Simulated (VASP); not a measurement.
A run of VASP 6.6.1:

INCAR

```
SYSTEM = Ag
  PREC = Accurate
  ENCUT = 400
  EDIFF = 1E-8
  ISMEAR = -1
  SIGMA = 0.08
  LREAL = .FALSE.
  LASPH = .TRUE.
  NELM = 120
  ALGO = Normal
  ISIF = 2
  LWAVE = .FALSE.
  LCHARG = .FALSE.
  LEFG = .TRUE.
  NBANDS = 30
  GGA_COMPAT = .FALSE.
```

File KPOINTS:

```
regular mesh
0
G
  14 14 4
  0 0 0
```

Contents of POSCAR:

```
Ag
1.0
    2.7996129413      0.0000000000      0.0000000000
   -1.3998064707      2.4245359280      0.0000000000
    0.0000000000      0.0000000000     10.0000000000
Ag
4
Direct
    0.3333333333      0.6666666667      0.2500000000
    0.6666666667      0.3333333333      0.7500000000
    0.0000000000      0.0000000000      0.0000000000
    0.0000000000      0.0000000000      0.5000000000
```

Potentials or basis: VASP PAW LDA potentials, release 64 (Ag).

Launch:

```bash
$ cat potpaw_LDA.64/Ag/POTCAR > POTCAR
$ mpirun -np 1 vasp_std > vasp.out
```

Hardware: 1 thread of Intel Xeon 8481C (shared host).

Task: How long does it take, and how much memory?

Result: Wall time 82 s on 1 thread of Intel Xeon 8481C, with other jobs on the host, peak memory 0.19 GiB. Counts: scf iterations 13, k points 72.
